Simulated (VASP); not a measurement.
# Si63W (a cell with a defect) in VASP: a series of runs

The runs below take Si63W (a cell with a defect) through single point, with PBE.

Everything below comes from runs of VASP 6.6.1. Logs are shortened: lines on timing, memory, paths and dates and some standing lists are left out, and cuts for length are marked.

**1. The cell of the first run**

The cell holds a defect, 64 atoms: a = 10.161 Å, b = 10.690 Å, c = 14.247 Å, α = 108.32°, β = 92.88°, γ = 109.83°.

**2. Single point, PBE, collinear spin**

Contents of INCAR:

```
  ALGO = Normal
  EDIFF = 1E-6
  ENCUT = 520
  GGA = PE
  ISIF = 2
  ISMEAR = 0
  ISPIN = 2
  LASPH = True
  LCHARG = False
  LMAXMIX = 4
  LORBIT = 11
  LREAL = Auto
  LUSENCCL = False
  LWAVE = False
  MAGMOM = 0.5 0 0 0 0 0 0 0 0 0 0 0 0 0 0 0 0 0 0 0 0.5 0 0 0 0 0 0 0.5 0 0 0 0 0.5 0 0 0 0 0 0 0 0 0 0 0 0 0 0 0 0 0 0 0 0 0 0.5 0 0 0 0 0 0 0 0 0
  NBANDS = 175
  NELM = 150
  PREC = Accurate
  SIGMA = 0.05
```

Contents of KPOINTS:

```
k-points
0
Gamma
  1 1 1
```

Contents of POSCAR:

```
Si63W
1.0
    6.6508880000      6.6508890000      3.8447710000
   -9.9763330000      3.3254440000      1.9223860000
    3.3254440000     -9.9763330000      9.6119280000
W Si
1 63
Direct
    0.1303536647      0.9724360890      0.9673926373
    0.3802663881      0.7056777621      0.7051407424
    0.1339313952      0.7081366093      0.2059053469
    0.6326349233      0.4536954395      0.4543421311
    0.8881459501      0.1994919948      0.2004898217
    0.3804899955      0.4508746057      0.9550125092
    0.6311035356      0.2055400182      0.7023796599
    0.1329364332      0.4544618239      0.4541668039
    0.3860930071      0.2020646515      0.2006292425
    0.1332450271      0.2049446972      0.7041254559
    0.8823767666      0.9537572077      0.4562801998
    0.6418180934      0.9541046361      0.9554824507
    0.8817955419      0.7049372547      0.7058630227
    0.3835205863      0.9551915771      0.4545425687
    0.6337895287      0.7015618948      0.2052908311
    0.8860784059      0.4568961761      0.9537620801
    0.1196256867      0.5544664769      0.0457125218
    0.3652638262      0.2919033606      0.7964401144
    0.6166605442      0.0460270241      0.5439164450
    0.1188270866      0.2955630280      0.2952947799
    0.3759298805      0.0428089460      0.0416154758
    0.1165238451      0.0454028474      0.5445941383
    0.8652836560      0.7924679621      0.2982250421
    0.6133065831      0.7946821194      0.7948051609
    0.8655550114      0.5451397282      0.5457376315
    0.3674462665      0.7960672346      0.2951923554
    0.6120421473      0.5382667320      0.0461874549
    0.1151346870      0.8030362597      0.8022498021
    0.3647657525      0.5460632263      0.5457021712
    0.8639951184      0.2997508129      0.7922046703
    0.6209081214      0.2947772407      0.2947062374
    0.8755415022      0.0397636412      0.0398036753
    0.0408183635      0.1498816338      0.9512570757
    0.2916838445      0.8844996983      0.7062127396
    0.5436321156      0.6334797558      0.4553274609
    0.0428684312      0.8863029103      0.2099110538
    0.2984802951      0.6342790732      0.9539418740
    0.0446030626      0.6342449071      0.4555873881
    0.7997766651      0.3808576678      0.2039048998
    0.5401164659      0.3837310216      0.7049336630
    0.7957712991      0.1336300349      0.4540299924
    0.2959700761      0.3827483744      0.2046807829
    0.5547479667      0.1332067902      0.9534583154
    0.0458811599      0.3861193647      0.7047391660
    0.2943843585      0.1339816863      0.4540590626
    0.7916594669      0.8829391361      0.7049570413
    0.5471917410      0.8829023880      0.2052277197
    0.7852324456      0.6277536366      0.9538469405
    0.2030991383      0.6189825414      0.7961174784
    0.4533172800      0.3660671473      0.5445022526
    0.7098847103      0.1143146380      0.2926592123
    0.2023680970      0.3734912115      0.0484797533
    0.4573147347      0.1141814872      0.7943694757
    0.2084787873      0.1171261150      0.2935273571
    0.9478928892      0.8536179876      0.0480016270
    0.7029747859      0.8654674012      0.5453484409
    0.9567136271      0.6141260625      0.2948400607
    0.4634763144      0.8639087137      0.0437115676
    0.7014922795      0.6147822504      0.7940193622
    0.2050638178      0.8664528865      0.5452196873
    0.4543825659      0.6151034267      0.2950633421
    0.9555171404      0.3656888187      0.5442998291
    0.7105572506      0.3650270397      0.0446438419
    0.9486672907      0.1178965782      0.7897546784
```

Potentials or basis: VASP PAW PBE potentials, release 64 (W_sv, Si).

Run with:

```sh
$ cat potpaw_PBE.64/W_sv/POTCAR potpaw_PBE.64/Si/POTCAR > POTCAR
$ mpirun -np 1 vasp_gam > vasp.out
```

OUTCAR:

```text
EDIFF = 1E-6
   ENCUT = 520
   GGA = PE
   ISIF = 2
   ISMEAR = 0
   ISPIN = 2
   LASPH = True
   LORBIT = 11
   LREAL = Auto
   NELM = 150
   PREC = Accurate

 ion  position               nearest neighbor table
   1  0.130  0.972  0.967-  21 2.42  33 2.43  55 2.43  28 2.44  32 3.06
   2  0.380  0.706  0.705-  29 2.33  24 2.36  34 2.37  49 2.37
   3  0.134  0.708  0.206-  17 2.32  26 2.36  36 2.37  57 2.38
   4  0.633  0.454  0.454-  31 2.34  25 2.36  35 2.38  50 2.38
   5  0.888  0.199  0.200-  32 2.35  20 2.36  39 2.39  51 2.39
   6  0.380  0.451  0.955-  18 2.32  27 2.35  52 2.38  37 2.38
   7  0.631  0.206  0.702-  19 2.32  30 2.35  40 2.37  53 2.38
[... 22 lines left out ...]
  30  0.864  0.300  0.792-  16 2.33   7 2.35  64 2.37  44 2.37
  31  0.621  0.295  0.295-   4 2.34  39 2.38  51 2.39   9 2.39
  32  0.876  0.040  0.040-  12 2.34   5 2.35  33 2.37  55 2.38   1 3.06
  33  0.041  0.150  0.951-  52 2.31  64 2.32  32 2.37   1 2.43
  34  0.292  0.884  0.706-  60 2.34  53 2.34   2 2.37  28 2.41
  35  0.544  0.633  0.455-  61 2.34  56 2.34  29 2.38   4 2.38
  36  0.043  0.886  0.210-  55 2.33  54 2.34   3 2.37  23 2.37
  37  0.298  0.634  0.954-  49 2.34  58 2.34  17 2.37   6 2.38
  38  0.045  0.634  0.456-  57 2.33  60 2.35   8 2.38  25 2.39
[... 24 lines left out ...]
  63  0.711  0.365  0.045-  43 2.33  39 2.33  16 2.38  27 2.38
  64  0.949  0.118  0.790-  33 2.32  46 2.34  30 2.37  10 2.37

  LATTYP: Found a triclinic cell.
 ALAT       =    10.1612449887
 B/A-ratio  =     3.0241273988
 C/A-ratio  =     1.1803256044
 COS(alpha) =     0.0006103648
 COS(beta)  =     0.5449076326
 COS(gamma) =     0.7560318497

  Lattice vectors:

 A1 = (  -6.6508880000,  -6.6508890000,  -3.8447710000)
 A2 = ( -26.6035530000,  -0.0000010000, -15.3790840000)
 A3 = (   3.3254450000,  -9.9763330000,  -5.7671570000)

Analysis of symmetry for initial positions (statically):
=====================================================================
 Subroutine PRICEL returns:
 Original cell was already a primitive cell.

 Routine SETGRP: Setting up the symmetry group for a
 triclinic supercell.

 Subroutine GETGRP returns: Found  1 space group operations
 (whereof  1 operations were pure point group operations)
 out of a pool of  2 trial point group operations.

The static configuration has the point symmetry C_1 .

Analysis of symmetry for dynamics (positions and initial velocities):
=====================================================================
 Subroutine PRICEL returns:
 Original cell was already a primitive cell.

 Routine SETGRP: Setting up the symmetry group for a
 triclinic supercell.

 Subroutine GETGRP returns: Found  1 space group operations
 (whereof  1 operations were pure point group operations)
 out of a pool of  2 trial point group operations.

The dynamic configuration has the point symmetry C_1 .

Analysis of structural, dynamic, and magnetic symmetry:
=====================================================================
 Subroutine PRICEL returns:
 Original cell was already a primitive cell.

 Routine SETGRP: Setting up the symmetry group for a
 triclinic supercell.

 Subroutine GETGRP returns: Found  1 space group operations
 (whereof  1 operations were pure point group operations)
 out of a pool of  2 trial point group operations.

The overall configuration has the point symmetry C_1 .

 Subroutine INISYM returns: Found  1 space group operations
 (whereof  1 operations are pure point group operations),
 and found     1 'primitive' translations

----------------------------------------------------------------------------------------

                                     Primitive cell

  volume of cell :    1360.5667

  direct lattice vectors                    reciprocal lattice vectors
     6.650888000  6.650889000  3.844771000     0.037588962  0.075177924  0.065023377
    -9.976333000  3.325444000  1.922386000    -0.075177924  0.037588958  0.065023369
     3.325444000 -9.976333000  9.611928000     0.000000004 -0.037588961  0.065023374

  length of vectors
[... 178 lines left out ...]
   LSORBIT =      F    spin-orbit coupling
   LASPH  =      T    aspherical Exc in radial PAW
   ENCUT  =  520.0 eV  38.22 Ry    6.18 a.u.  18.89 19.88 26.49*2*pi/ulx,y,z
   NELM   =    150;   NELMIN=  2; NELMDL= -5     # of ELM steps
   EDIFF  = 0.1E-05   stopping-criterion for ELM
   LREAL  =      T    real-space projection
   EDIFFG = 0.1E-04   stopping-criterion for IOM
   NSW    =      0    number of steps for IOM
[... 5 lines left out ...]
   TEBEG  =    0.0;   TEEND  =   0.0 temperature during run
   PSTRESS=    0.0 pullay stress
   NELECT =     266.0000    total number of electrons
   NUPDOWN=      -1.0000    fix difference up-down
   EMIN   =  10.00;   EMAX   =-10.00  energy-range for DOS
   EFERMI =   0.00;   METHOD = LEGACY
   ISMEAR =     0;   SIGMA  =   0.05  broadening in eV -4-tet -1-fermi 0-gaus
   EFERMI_NEDOS =   21; number of points for ismear=-14 and -15
   IALGO  =     38    algorithm
   IMIX   =      4    mixing-type and parameters
     AMIX     =   0.40;   BMIX     =  1.00
     AMIX_MAG =   1.60;   BMIX_MAG =  1.00
  volume/ion in A,a.u.               =      21.26       143.46
  Fermi-wavevector in a.u.,A,eV,Ry     =   0.950157  1.795537 12.283320  0.902799
  Thomas-Fermi vector in A             =   2.078508
   LORBIT       =     11    0 simple, 1 ext, 2 COOP (PROOUT), +10 PAW based schemes
   GGA     = PE    functional components
   LHFCALC =     F    Hartree Fock is set to
   AEXX    =    0.0000 exact exchange contribution
   IVDW    =     0    specifies the selected vdW correction
   LEPSILON=     F    determine dielectric tensor
   LRPA    =     F    only Hartree local field effects (RPA)
 spin polarized calculation
 Gauss-broadening in eV      SIGMA  =   0.05
  energy-cutoff  :      520.00
  volume of cell :     1360.57
 maximum number of plane-waves:     18321
 NGX is ok and might be reduce to    80

 number of electron     265.9999999 magnetization       2.0001078

 Free energy of the ion-electron system (eV)
  ---------------------------------------------------
  ext. energy  EPLUGINS =         0.00000000
  ---------------------------------------------------
  free energy    TOTEN  =      -343.76928596 eV

  energy without entropy =     -343.76928596  energy(sigma->0) =     -343.76928596

 E-fermi :   5.5003     XC(G=0):  -9.1275

 val. band max:        5.1571211167   @ k =   0.0000   0.0000   0.0000
 cond. band min:       5.8278242737   @ k =   0.0000   0.0000   0.0000
 fundamental gap:      0.6707031570
 Fermi energy:         5.5003491808

 spin component 1

 k-point     1 :       0.0000    0.0000    0.0000
  band No.  band energies     occupation
      1     -68.1625      1.00000
      2     -32.6097      1.00000
      3     -32.5123      1.00000
      4     -32.4933      1.00000
      5      -6.5652      1.00000
      6      -5.9068      1.00000
[... 137 lines left out ...]
    144       6.7781      0.00000
    145       6.8058      0.00000
 Fermi energy:         5.5003491808

 spin component 2

 k-point     1 :       0.0000    0.0000    0.0000
  band No.  band energies     occupation
      1     -67.6482      1.00000
      2     -31.9059      1.00000
      3     -31.8480      1.00000
      4     -31.7525      1.00000
      5      -6.5564      1.00000
      6      -5.8993      1.00000
[... 137 lines left out ...]
    144       6.8124      0.00000
    145       6.8330      0.00000
 [bands above 145 left out]

------------------------ aborting loop because EDIFF is reached ----------------------------------------

  FORCE on cell =-STRESS in cart. coord.  units (eV):
  Direction    XX          YY          ZZ          XY          YZ          ZX
  --------------------------------------------------------------------------------------
  -------------------------------------------------------------------------------------
  Total        8.5093166     12.7487797     18.7041720     -5.7211376     -3.4611629     -3.3265484
  in kB       10.0204083     15.0127189     22.0256750     -6.7371021     -4.0757991     -3.9172798
  external PRESSURE =      15.6862674 kB  Pullay stress =       0.0000000 kB

 VOLUME and BASIS-vectors are now :
 -----------------------------------------------------------------------------
  energy-cutoff  :      520.00
  volume of cell :     1360.57
      direct lattice vectors                 reciprocal lattice vectors
     6.650888000  6.650889000  3.844771000     0.037588962  0.075177924  0.065023377
    -9.976333000  3.325444000  1.922386000    -0.075177924  0.037588958  0.065023369
     3.325444000 -9.976333000  9.611928000     0.000000004 -0.037588961  0.065023374

 POSITION                                       TOTAL-FORCE (eV/Angst)
 -----------------------------------------------------------------------------------
     -5.61737     -5.55028     11.66909         0.005629     -0.007313      0.008243
     -2.16606     -2.15892      9.59638        -0.004557     -0.002167     -0.004291
     -5.48912      1.19145      3.85539         0.002536      0.004208     -0.004819
      1.19226      1.18366      7.67162        -0.007808     -0.008678      0.010063
      4.58348      4.57021      5.72531         0.003187      0.006383      0.011024
      1.20836     -5.49757     11.50916        -0.002764     -0.003199      0.005289
[... 56 lines left out ...]
      1.23267      5.49433      3.86277        -0.003480     -0.000165      0.001441
      7.75959     -1.17732     11.46512         0.001535      0.003724     -0.003566
 -----------------------------------------------------------------------------------
    total drift:                               -0.005833     -0.003475     -0.004384

  FREE ENERGIE OF THE ION-ELECTRON SYSTEM (eV)
  ---------------------------------------------------
  free  energy   TOTEN  =      -343.7692859604 eV

  energy  without entropy=     -343.7692859604  energy(sigma->0) =     -343.76928596

 total charge

# of ion       s       p       d       tot
------------------------------------------
    1        2.414   6.144   3.539  12.097
    2        0.751   0.933   0.000   1.684
    3        0.751   0.936   0.000   1.687
    4        0.755   0.923   0.000   1.677
    5        0.750   0.921   0.000   1.671
    6        0.750   0.937   0.000   1.687
[... 56 lines left out ...]
   63        0.754   0.933   0.000   1.687
   64        0.759   0.930   0.000   1.689
--------------------------------------------------
tot         49.972  64.815   3.539 118.326

 magnetization (x)

# of ion       s       p       d       tot
------------------------------------------
    1        0.022   0.010   1.116   1.147
    2       -0.000   0.003   0.000   0.003
    3       -0.000  -0.001   0.000  -0.001
    4        0.001  -0.000   0.000   0.001
    5       -0.000  -0.000   0.000  -0.001
    6        0.000  -0.000   0.000   0.000
[... 56 lines left out ...]
   63        0.000   0.000   0.000   0.001
   64        0.003   0.007   0.000   0.010
--------------------------------------------------
tot          0.059   0.064   1.116   1.239
```

Run time: 3.3 min. Hardware: 1 × NVIDIA H100 80GB with 1 thread of AMD EPYC 7R13 (Zen 3), shared host; peak memory 2 GiB.

What came out:

```yaml
Free_energy: -343.7693 eV
Pressure: 1.6 GPa
Largest_force: 0.032 eV/Å
Band_gap_on_the_k_mesh: 0.67 eV
Net_moment: 2.00 μB per cell
Site_moments: W +1.15; Si +0.00, -0.00, +0.01, +0.02, -0.02, -0.03 (each value once) μB
Valence_electrons_inside_the_program's_atomic_spheres: W 12.10; Si 1.68, 1.69, 1.67, 1.66, 1.72, 1.73 (each value once)
```

Forces in eV/Å, atoms in the order of the input:
```
W    0.006 -0.007  0.008
Si  -0.005 -0.002 -0.004
Si   0.003  0.004 -0.005
Si  -0.008 -0.009  0.010
Si   0.003  0.006  0.011
Si  -0.003 -0.003  0.005
Si   0.007  0.001  0.004
Si  -0.002  0.004  0.006
Si  -0.013 -0.015  0.003
Si  -0.004 -0.003  0.005
Si  -0.001  0.004 -0.007
Si   0.007  0.010 -0.003
Si   0.004 -0.003  0.010
Si   0.008  0.001  0.001
Si  -0.002 -0.006  0.003
Si  -0.004 -0.003  0.003
Si   0.004  0.005 -0.009
Si   0.001 -0.003  0.002
Si  -0.004  0.002  0.004
Si   0.009  0.004  0.002
Si   0.008  0.031 -0.005
Si  -0.007 -0.006  0.004
Si  -0.001  0.001 -0.007
Si   0.006  0.007  0.000
Si   0.003  0.001 -0.004
Si   0.002 -0.005 -0.005
Si  -0.001  0.004 -0.001
Si  -0.009  0.008 -0.025
Si   0.010  0.005 -0.009
Si   0.007  0.004  0.002
Si  -0.003 -0.005  0.001
Si  -0.016 -0.002 -0.001
Si   0.001 -0.006  0.003
Si  -0.004 -0.006  0.004
Si   0.002  0.005 -0.005
Si   0.001  0.001  0.001
Si  -0.005  0.004  0.000
Si  -0.002 -0.006 -0.009
Si   0.002 -0.005 -0.009
Si   0.005  0.003  0.001
Si   0.002  0.000  0.005
Si   0.000  0.006 -0.007
Si   0.002 -0.024  0.014
Si  -0.001  0.002 -0.006
Si   0.004 -0.005  0.004
Si  -0.005  0.002  0.001
Si  -0.007  0.002 -0.005
Si  -0.001 -0.004 -0.001
Si   0.006 -0.001  0.002
Si   0.006  0.000  0.005
Si  -0.004 -0.001 -0.004
Si   0.005  0.003 -0.001
Si  -0.001  0.006  0.000
Si   0.011 -0.004 -0.002
Si   0.002  0.002 -0.008
Si   0.002  0.001  0.002
Si  -0.003  0.000  0.005
Si  -0.008 -0.008  0.006
Si   0.002  0.001  0.000
Si   0.003 -0.001 -0.007
Si  -0.007  0.000  0.006
Si  -0.011  0.001  0.006
Si  -0.003  0.000  0.001
Si   0.002  0.004 -0.004
```

Levels at points of the mesh, in eV from the valence-band top:
Spin up:
```
           k point  band 132  band 133  band 134  band 135  band 136  band 137
(0.00, 0.00, 0.00)     -0.23     -0.07      0.00      0.99      1.03      1.05
```
Spin down:
```csv
k point,band 130,band 131,band 132,band 133,band 134,band 135
"(0.00, 0.00, 0.00)",-0.41,-0.31,-0.22,0.67,0.72,1.04
```

Caveat: the k points lie up to 0.67 Å⁻¹ apart; spin-orbit coupling is left out, which moves the levels of the heavy elements.

**3. Single point, PBE, collinear spin**

Contents of INCAR:

```
PREC = Accurate ; ENCUT = 520
EDIFF = 1E-6 ; ISMEAR = 0
SIGMA = 0.05 ; LREAL = Auto
LASPH = T ; NELM = 150
ALGO = Normal ; ISIF = 2
LWAVE = F ; LCHARG = F
ISPIN = 2 ; MAGMOM = 0.87 0 0 0 0 0 0 0 0 0 0 0 0 0 0 0 0 0 0 0 0.2 0 0 0 0 0 0 0.2 0 0 0 0 0.2 0 0 0 0 0 0 0 0 0 0 0 0 0 0 0 0 0 0 0 0 0 0.2 0 0 0 0 0 0 0 0 0
LORBIT = 11 ; LMAXMIX = 4
GGA = PE ; NBANDS = 175
LUSENCCL = F
```

Contents of KPOINTS:

```
regular mesh
0
Gamma
  1 1 1
```

POSCAR is that of step 2.

Potentials or basis: VASP PAW PBE potentials, release 64 (W_sv, Si).

Run with:

```sh
$ cat potpaw_PBE.64/W_sv/POTCAR potpaw_PBE.64/Si/POTCAR > POTCAR
$ mpirun -np 1 vasp_gam > vasp.out
```

Wall time 2.8 min (1 × NVIDIA H100 80GB with 1 thread of AMD EPYC 7R13 (Zen 3), shared host); peak memory 2 GiB.

Results (log left out):

```yaml
Free_energy: -343.7693 eV
Pressure: 1.6 GPa
Largest_force: 0.032 eV/Å
Band_gap_on_the_k_mesh: 0.67 eV
Net_moment: 2.00 μB per cell
Site_moments: W +1.15; Si +0.00, -0.00, +0.01, +0.02, -0.02, -0.03 (each value once) μB
Valence_electrons_inside_the_program's_atomic_spheres: W 12.10; Si 1.68, 1.69, 1.67, 1.66, 1.72, 1.73 (each value once)
```

Forces in eV/Å, atoms in the order of the input:
```
W    0.006 -0.007  0.008
Si  -0.005 -0.002 -0.004
Si   0.003  0.004 -0.005
Si  -0.008 -0.009  0.010
Si   0.003  0.006  0.011
Si  -0.003 -0.003  0.005
Si   0.007  0.001  0.004
Si  -0.002  0.004  0.006
Si  -0.013 -0.015  0.003
Si  -0.004 -0.003  0.005
Si  -0.001  0.004 -0.007
Si   0.007  0.010 -0.003
Si   0.004 -0.003  0.010
Si   0.008  0.001  0.001
Si  -0.002 -0.006  0.003
Si  -0.004 -0.003  0.003
Si   0.004  0.005 -0.009
Si   0.001 -0.003  0.002
Si  -0.004  0.002  0.004
Si   0.009  0.004  0.002
Si   0.008  0.031 -0.005
Si  -0.007 -0.006  0.004
Si  -0.001  0.001 -0.007
Si   0.006  0.007  0.000
Si   0.003  0.001 -0.004
Si   0.002 -0.005 -0.005
Si  -0.001  0.004 -0.001
Si  -0.009  0.008 -0.025
Si   0.010  0.005 -0.009
Si   0.007  0.004  0.002
Si  -0.003 -0.005  0.001
Si  -0.016 -0.002 -0.001
Si   0.001 -0.006  0.003
Si  -0.004 -0.006  0.004
Si   0.002  0.005 -0.005
Si   0.001  0.001  0.001
Si  -0.005  0.004  0.000
Si  -0.002 -0.006 -0.009
Si   0.002 -0.005 -0.009
Si   0.005  0.003  0.001
Si   0.002  0.000  0.005
Si   0.000  0.006 -0.007
Si   0.002 -0.024  0.014
Si  -0.001  0.002 -0.006
Si   0.004 -0.005  0.004
Si  -0.005  0.002  0.001
Si  -0.007  0.002 -0.005
Si  -0.001 -0.004 -0.001
Si   0.006 -0.001  0.002
Si   0.006  0.000  0.005
Si  -0.004 -0.001 -0.004
Si   0.005  0.003 -0.001
Si  -0.001  0.006  0.000
Si   0.011 -0.004 -0.002
Si   0.002  0.002 -0.008
Si   0.002  0.001  0.002
Si  -0.003  0.000  0.005
Si  -0.008 -0.008  0.006
Si   0.002  0.001  0.000
Si   0.003 -0.001 -0.007
Si  -0.007  0.000  0.006
Si  -0.011  0.001  0.006
Si  -0.003  0.000  0.001
Si   0.002  0.004 -0.004
```

Stress tensor (GPa, compression positive):
```
 1.00 -0.67 -0.39
-0.67  1.50 -0.41
-0.39 -0.41  2.20
```

Levels at points of the mesh, in eV from the valence-band top:
Spin up:
| k point | band 130 | band 131 | band 132 | band 133 | band 134 | band 135 | band 136 | band 137 | band 138 | band 139 |
| --- | --- | --- | --- | --- | --- | --- | --- | --- | --- | --- |
| (0.00, 0.00, 0.00) | -0.45 | -0.34 | -0.23 | -0.07 | 0.00 | 0.99 | 1.03 | 1.05 | 1.10 | 1.20 |
Spin down:
```tsv
k point	band 129	band 130	band 131	band 132	band 133	band 134	band 135	band 136
(0.00, 0.00, 0.00)	-0.49	-0.41	-0.31	-0.22	0.67	0.72	1.04	1.09
```

Caveat: the k points lie up to 0.67 Å⁻¹ apart; spin-orbit coupling is left out, which moves the levels of the heavy elements.
